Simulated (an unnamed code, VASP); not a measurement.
# One calculation of SnGe2P2, two programs

```xyz
5
Lattice="-2.7254 2.7254 2.2955 2.7254 -2.7254 2.2955 2.7254 2.7254 -2.2955" Properties=species:S:1:pos:R:3 pbc="T T T"
Sn    0.0000    0.0000    0.0000
Ge    0.0000    2.7254    0.0000
Ge    2.7254    0.0000    0.0000
P     0.0000    2.7254    1.1477
P     2.7254    0.0000    1.1477
```

Alike in both runs: task relaxation of cell and atoms; functional PBE; k mesh 6 × 6 × 6; occupations gaussian, width 0.1 eV; no spin polarisation.

|  | VASP | unnamed code |
| --- | --- | --- |
| version | VASP 6.6.1 | unnamed code |
| potentials or method | VASP PAW PBE potentials, release 64 (Sn_d, Ge_d, P), cutoff 600 eV | scalar-relativistic, plane waves, PAW |
| valence electrons in the cell | 52 | 52 |

```tsv
	VASP	unnamed code	unnamed code less VASP
gap on the k mesh at the Fermi level, each at its own relaxed structure (eV)	none	none	-
relaxed volume (Å³/atom)	27.84	30.22	+2.372
relaxed cell length with the largest relative difference (Å)	5.885	6.123	+0.2384
```

A gap of «none» marks a metal or a gap that the smearing closes. One of these differences is far larger than is usual between the two programs; its cause wasn't traced.

Noted on VASP's run: the volume moved by over 15 %.

Time and hardware:

- unnamed code: 167 s of wall time on 1 thread of an Arm Neoverse V2, started by `dft run input.yaml --threads 1 --pin off --max-ram 2560MiB --backend cpu --events-out ev --progress --plain --runs-dir out`.

Each time is that of a single run on a shared host, so it is rough. The unnamed code's time covers its whole relaxation, of 27 steps. The unnamed code was a development build.
